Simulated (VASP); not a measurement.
# BP in VASP: further runs

Runs on BP. Level: PBE+D3(BJ). Tasks: single point.

All numbers are computed with VASP 6.6.1; they aren't measurements. Logs are shortened: lines on timing, memory, paths and dates and some standing lists are left out, and cuts for length are marked.

**1. The cell of the first run**

The cell holds a slab with vacuum, 4 atoms: a = 3.206 Å, b = 3.206 Å, c = 17.500 Å, α = 90.00°, β = 90.00°, γ = 120.00°.

**2. Single point, PBE+D3(BJ) (layers slid over each other)**

Contents of INCAR:

```
PREC     = Accurate       # precision mode
ENCUT    = 420            # plane-wave cutoff, eV
EDIFF    = 1E-6           # SCF threshold, eV
ISMEAR   = 0              # smearing method
SIGMA    = 0.05           # smearing width, eV
LREAL    = False          # projectors in reciprocal space
LASPH    = True           # aspherical terms in the spheres
NELM     = 120            # most SCF steps
ALGO     = Normal         # electronic algorithm
ISIF     = 2              # what is computed and relaxed
LWAVE    = False          # write WAVECAR
LCHARG   = False          # write CHGCAR
LDIPOL   = True         
IDIPOL   = 3            
DIPOL    = 0.5 0.5 0.350
GGA      = PE             # functional
IVDW     = 12             # dispersion correction
NBANDS   = 16             # bands
GGA_COMPAT= False        
NELMDL   = -8
```

Contents of KPOINTS:

```
regular mesh
0
Gamma
  9 9 1
```

Contents of POSCAR:

```
BP
1.0
    3.2059829824      0.0000000000      0.0000000000
   -1.6029914912      2.7764627069      0.0000000000
    0.0000000000      0.0000000000     17.5000000000
B P
2 2
Direct
    0.3333333333      0.6666666667      0.2571428571
    1.2222222222     -0.2222222222      0.4428571429
    0.6666666667      0.3333333333      0.2571428571
    0.8888888889      0.1111111111      0.4428571429
```

Potentials or basis: VASP PAW PBE potentials, release 64 (B, P).

On the command line:

```bash
$ cat potpaw_PBE.64/B/POTCAR potpaw_PBE.64/P/POTCAR > POTCAR
$ mpirun -np 1 vasp_std > vasp.out
```

OUTCAR:

```text
PREC = Accurate
   ENCUT = 420
   EDIFF = 1E-6
   ISMEAR = 0
   LREAL = False
   LASPH = True
   NELM = 120
   ISIF = 2
   GGA = PE
   IVDW = 12
   NELMDL = -8
 IVDW          = 12

 ion  position               nearest neighbor table
   1  0.333  0.667  0.257-   3 1.85   3 1.85   3 1.85
   2  0.222  0.778  0.443-   4 1.85   4 1.85   4 1.85
   3  0.667  0.333  0.257-   1 1.85   1 1.85   1 1.85
   4  0.889  0.111  0.443-   2 1.85   2 1.85   2 1.85

  LATTYP: Found a hexagonal cell.
 ALAT       =     3.2059829824
 C/A-ratio  =     5.4585442581

  Lattice vectors:

 A1 = (   3.2059829824,   0.0000000000,   0.0000000000)
 A2 = (  -1.6029914912,   2.7764627069,   0.0000000000)
 A3 = (   0.0000000000,   0.0000000000,  17.5000000000)

Analysis of symmetry for initial positions (statically):
=====================================================================
 Subroutine PRICEL returns:
 Original cell was already a primitive cell.

 Routine SETGRP: Setting up the symmetry group for a
 hexagonal supercell.

 Subroutine GETGRP returns: Found  4 space group operations
 (whereof  2 operations were pure point group operations)
 out of a pool of 24 trial point group operations.

The static configuration has the point symmetry C_1h.
 The point group associated with its full space group is C_2h.

Analysis of symmetry for dynamics (positions and initial velocities):
=====================================================================
 Subroutine PRICEL returns:
 Original cell was already a primitive cell.

 Routine SETGRP: Setting up the symmetry group for a
 hexagonal supercell.

 Subroutine GETGRP returns: Found  4 space group operations
 (whereof  2 operations were pure point group operations)
 out of a pool of 24 trial point group operations.

The dynamic configuration has the point symmetry C_1h.
 The point group associated with its full space group is C_2h.

 Subroutine INISYM returns: Found  4 space group operations
 (whereof  2 operations are pure point group operations),
 and found     1 'primitive' translations

----------------------------------------------------------------------------------------

                                     Primitive cell

  volume of cell :     155.7726

  direct lattice vectors                    reciprocal lattice vectors
     3.205982982  0.000000000  0.000000000     0.311916815  0.180085257  0.000000000
    -1.602991491  2.776462707  0.000000000     0.000000000  0.360170514  0.000000000
     0.000000000  0.000000000 17.500000000     0.000000000  0.000000000  0.057142857

  length of vectors
     3.205982982  3.205982982 17.500000000     0.360170514  0.360170514  0.057142857

  position of ions in fractional coordinates (direct lattice)
     0.333333333  0.666666667  0.257142857
     0.222222222  0.777777778  0.442857143
     0.666666667  0.333333333  0.257142857
     0.888888889  0.111111111  0.442857143

  ion indices of the primitive-cell ions
   primitive index   ion index
                 1           1
                 2           2
                 3           3
                 4           4

----------------------------------------------------------------------------------------

 KPOINTS: regular mesh

Automatic generation of k-mesh.
 Grid dimensions read from file:
 generate k-points for:    9    9    1

 Generating k-lattice:

  Cartesian coordinates                     Fractional coordinates (reciprocal lattice)
     0.034657424  0.020009473  0.000000000     0.111111111 -0.000000000  0.000000000
     0.000000000  0.040018946  0.000000000     0.000000000  0.111111111  0.000000000
     0.000000000  0.000000000  0.057142857     0.000000000  0.000000000  1.000000000

  Length of vectors
     0.040018946  0.040018946  0.057142857

  Shift w.r.t. Gamma in fractional coordinates (k-lattice)
     0.000000000  0.000000000  0.000000000

 Subroutine IBZKPT returns following result:
 ===========================================

 Found     25 irreducible k-points:

 Following reciprocal coordinates:
            Coordinates               Weight
  0.000000  0.000000  0.000000      1.000000
  0.111111 -0.000000  0.000000      4.000000
 -0.111111  0.111111  0.000000      2.000000
  0.222222 -0.000000  0.000000      4.000000
 -0.222222  0.222222  0.000000      2.000000
  0.333333 -0.000000  0.000000      4.000000
[... 16 lines left out ...]
 -0.222222 -0.444444  0.000000      4.000000
  0.444444  0.333333  0.000000      4.000000
   k-points           NKPTS =     25   k-points in BZ     NKDIM =     25   number of bands    NBANDS=     16
   number of dos      NEDOS =    301   number of ions     NIONS =      4
   total plane-waves  NPLWV =  69120
   dimension x,y,z NGX =    24 NGY =   24 NGZ =  120
   dimension x,y,z NGXF=    48 NGYF=   48 NGZF=  240
   ions per type =               2   2
   NGX,Y,Z   is equivalent  to a cutoff of  12.45, 12.45, 11.40 a.u.
   NGXF,Y,Z  is equivalent  to a cutoff of  24.89, 24.89, 22.80 a.u.
 SYSTEM =  unknown system
   PREC   = accura    normal or accurate (medium, high low for compatibility)
   ISTART =      0    job   : 0-new  1-cont  2-samecut
   ICHARG =      2    charge: 1-file 2-atom 10-const
   ISPIN  =      1    spin polarized calculation?
   LNONCOLLINEAR =      F non collinear calculations
   LSORBIT =      F    spin-orbit coupling
   LASPH  =      T    aspherical Exc in radial PAW
   ENCUT  =  420.0 eV  30.87 Ry    5.56 a.u.   5.36  5.36 29.24*2*pi/ulx,y,z
   NELM   =    120;   NELMIN=  2; NELMDL= -8     # of ELM steps
   EDIFF  = 0.1E-05   stopping-criterion for ELM
   LREAL  =      F    real-space projection
   EDIFFG = 0.1E-04   stopping-criterion for IOM
   NSW    =      0    number of steps for IOM
   IBRION =     -1    ionic relax: 0-MD 1-quasi-New 2-CG
   NFREE  =      0    steps in history (QN), initial steepest desc. (CG)
   ISIF   =      2    stress and relaxation
   ISYM   =      2    0-nonsym 1-usesym 2-fastsym
   POTIM  = 0.5000    time-step for ionic-motion
   TEBEG  =    0.0;   TEEND  =   0.0 temperature during run
   PSTRESS=    0.0 pullay stress
   NELECT =      16.0000    total number of electrons
   NUPDOWN=      -1.0000    fix difference up-down
   EMIN   =  10.00;   EMAX   =-10.00  energy-range for DOS
   EFERMI =   0.00;   METHOD = LEGACY
   ISMEAR =     0;   SIGMA  =   0.05  broadening in eV -4-tet -1-fermi 0-gaus
   EFERMI_NEDOS =   21; number of points for ismear=-14 and -15
   IALGO  =     38    algorithm
   IMIX   =      4    mixing-type and parameters
     AMIX     =   0.40;   BMIX     =  1.00
     AMIX_MAG =   1.60;   BMIX_MAG =  1.00
  volume/ion in A,a.u.               =      38.94       262.80
  Fermi-wavevector in a.u.,A,eV,Ry     =   0.766686  1.448827  7.997615  0.587808
  Thomas-Fermi vector in A             =   1.867079
   LORBIT       =      0    0 simple, 1 ext, 2 COOP (PROOUT), +10 PAW based schemes
   GGA     = PE    functional components
   LHFCALC =     F    Hartree Fock is set to
   AEXX    =    0.0000 exact exchange contribution
   IVDW    =    12    specifies the selected vdW correction
   LEPSILON=     F    determine dielectric tensor
   LRPA    =     F    only Hartree local field effects (RPA)
 non-spin polarized calculation
 Gauss-broadening in eV      SIGMA  =   0.05
  energy-cutoff  :      420.00
  volume of cell :      155.77
 maximum number of plane-waves:      3119
 NGX is ok and might be reduce to    24
   NGX = 11   NGY = 11   NGZ = 59

 number of electron      16.0000001 magnetization

 dipolmoment           0.000000      0.000000     -0.000000 electrons x Angstroem

 Free energy of the ion-electron system (eV)
  ---------------------------------------------------
  ext. energy  EPLUGINS =         0.00000000
  ---------------------------------------------------
  free energy    TOTEN  =       -24.21149416 eV

  energy without entropy =      -24.21011134  energy(sigma->0) =      -24.21080275

 E-fermi :  -1.2251     XC(G=0):  -4.2758

 val. band max:       -1.2294067182   @ k =   0.3333   0.3333   0.0000
 cond. band min:      -1.2208196459   @ k =   0.3333   0.3333   0.0000
 fundamental gap:      0.0085870724
 Fermi energy:        -1.2251131821

 k-point     1 :       0.0000    0.0000    0.0000
  band No.  band energies     occupation
      1     -15.4543      2.00000
      2     -15.0058      2.00000
      3      -6.5888      2.00000
      4      -4.6157      2.00000
      5      -3.2239      2.00000
      6      -3.1536      2.00000
[... 8 lines left out ...]
     15       3.8641      0.00000
     16       4.2618      0.00000

 k-point     2 :       0.1111   -0.0000    0.0000
  band No.  band energies     occupation
      1     -15.2636      2.00000
      2     -14.8196      2.00000
      3      -6.3795      2.00000
      4      -4.4266      2.00000
      5      -4.1378      2.00000
      6      -3.9709      2.00000
[... 8 lines left out ...]
     15       4.2393      0.00000
     16       4.9716      0.00000

 k-point     3 :      -0.1111    0.1111    0.0000
  band No.  band energies     occupation
      1     -15.2636      2.00000
      2     -14.8196      2.00000
      3      -6.3812      2.00000
      4      -4.4265      2.00000
      5      -4.1067      2.00000
      6      -3.9841      2.00000
[... 8 lines left out ...]
     15       4.2510      0.00000
     16       4.9472      0.00000
[... 362 lines left out ...]
 k-point    23 :      -0.2222   -0.4444    0.0000
  band No.  band energies     occupation
      1     -12.3378      2.00000
      2     -12.0716      2.00000
      3      -9.4173      2.00000
      4      -9.1693      2.00000
      5      -7.1545      2.00000
      6      -6.9884      2.00000
[... 8 lines left out ...]
     15       6.3877      0.00000
     16       7.4440      0.00000

 k-point    24 :       0.4444    0.3333    0.0000
  band No.  band energies     occupation
      1     -12.3311      2.00000
      2     -12.0825      2.00000
      3      -9.3417      2.00000
      4      -9.2401      2.00000
      5      -7.1544      2.00000
      6      -6.9886      2.00000
[... 8 lines left out ...]
     15       6.5287      0.00000
     16       7.1672      0.00000

 [... further k-points ...]

------------------------ aborting loop because EDIFF is reached ----------------------------------------

 vacuum level on the upper side and lower side of the slab       (xc-potential included)        -0.119        -0.119

 Edisp (eV)   -0.76633

 E8    (eV) :    -0.2925

  FORCE on cell =-STRESS in cart. coord.  units (eV):
  Direction    XX          YY          ZZ          XY          YZ          ZX
  --------------------------------------------------------------------------------------
  -------------------------------------------------------------------------------------
  Total      -0.49831    -0.31042     0.71887     0.16271    -0.13789     0.23883
  in kB      -5.12526    -3.19283     7.39387     1.67354    -1.41825     2.45649
  external pressure =       -0.31 kB  Pullay stress =        0.00 kB

 VOLUME and BASIS-vectors are now :
 -----------------------------------------------------------------------------
  energy-cutoff  :      420.00
  volume of cell :      155.77
      direct lattice vectors                 reciprocal lattice vectors
     3.205982982  0.000000000  0.000000000     0.311916815  0.180085257  0.000000000
    -1.602991491  2.776462707  0.000000000     0.000000000  0.360170514  0.000000000
     0.000000000  0.000000000 17.500000000     0.000000000  0.000000000  0.057142857

 POSITION                                       TOTAL-FORCE (eV/Angst)
 -----------------------------------------------------------------------------------
     -0.00000      1.85098      4.50000         0.033246     -0.019195     -0.067123
     -0.53433      2.15947      7.75000        -0.033246      0.019195      0.067123
      1.60299      0.92549      4.50000        -0.106737      0.061624     -0.159021
      2.67165      0.30850      7.75000         0.106737     -0.061624      0.159021
 -----------------------------------------------------------------------------------
    total drift:                                0.000000     -0.000000     -0.000003

  FREE ENERGIE OF THE ION-ELECTRON SYSTEM (eV)
  ---------------------------------------------------
  free  energy   TOTEN  =       -24.9778289422 eV

  energy  without entropy=      -24.9764461158  energy(sigma->0) =      -24.97713753

 vacuum level on the upper side and lower side of the slab         3.621         3.621
```

Run time: 79 s. Hardware: 1 thread of Intel Xeon 8481C, shared host; peak memory 0.26 GiB.

Results:

| Item | Value |
| --- | --- |
| Free energy | -24.9778 eV |
| Largest force | 0.201 eV/Å |
| Band gap on the k mesh | 0.01 eV |
| Dispersion energy per atom | -0.192 eV |

Forces on the atoms (eV/Å):
```
B    0.033 -0.019 -0.067
B   -0.033  0.019  0.067
P   -0.107  0.062 -0.159
P    0.107 -0.062  0.159
```

Levels at points of the mesh, in eV from the valence-band top:
```
           k point  band 5  band 6  band 7  band 8  band 9  band 10  band 11  band 12
(0.00, 0.00, 0.00)   -1.99   -1.92   -1.89   -1.84    3.69     4.26     4.34     4.35
```

Caveat: the cell differs from its parent crystal (layers slid over each other); semilocal functionals underestimate gaps, and a narrow one can read as zero.

**3. Single point, PBE+D3(BJ) (layers slid over each other)**

Contents of INCAR:

```
  PREC = Accurate
  ENCUT = 420
  EDIFF = 1E-6
  ISMEAR = 0
  SIGMA = 0.05
  LREAL = False
  LASPH = True
  NELM = 120
  ALGO = Normal
  ISIF = 2
  LWAVE = False
  LCHARG = False
  LDIPOL = True
  IDIPOL = 3
  DIPOL = 0.5 0.5 0.394
  GGA = PE
  IVDW = 12
  NBANDS = 16
  GGA_COMPAT = False
  NELMDL = -8
```

KPOINTS is that of step 2.

Contents of POSCAR:

```
BP
1.0
    3.2059829824      0.0000000000      0.0000000000
   -1.6029914912      2.7764627069      0.0000000000
    0.0000000000      0.0000000000     17.5000000000
B P
2 2
Direct
    0.3333333333      0.6666666667      0.2571428571
    1.1111111111     -0.1111111111      0.5302857143
    0.6666666667      0.3333333333      0.2571428571
    0.7777777778      0.2222222222      0.5302857143
```

Potentials or basis: VASP PAW PBE potentials, release 64 (B, P).

On the command line:

```bash
$ cat potpaw_PBE.64/B/POTCAR potpaw_PBE.64/P/POTCAR > POTCAR
$ mpirun -np 1 vasp_std > vasp.out
```

Run time: 72 s. Hardware: 1 thread of Intel Xeon (Emerald Rapids), shared host; peak memory 0.26 GiB.

The run converged. Its results:

| Item | Value |
| --- | --- |
| Free energy | -24.9369 eV |
| Largest force | 0.044 eV/Å |
| Band gap on the k mesh | 0.77 eV |
| Dispersion energy per atom | -0.148 eV |

Forces in eV/Å, atoms in the order of the input:
```
B    0.001  0.000  0.017
B   -0.001  0.000 -0.017
P   -0.001  0.001  0.044
P    0.001 -0.001 -0.044
```

Levels at points of the mesh, in eV from the valence-band top:
```csv
k point,band 4,band 5,band 6,band 7,band 8,band 9,band 10,band 11,band 12,band 13
"(0.00, 0.00, 0.00)",-4.11,-1.73,-1.73,-1.73,-1.72,3.45,4.32,4.60,4.60,4.60
```

Caveat: the cell differs from its parent crystal (layers slid over each other); semilocal functionals underestimate gaps, and a narrow one can read as zero.

(Continued in part 2 of 2.)
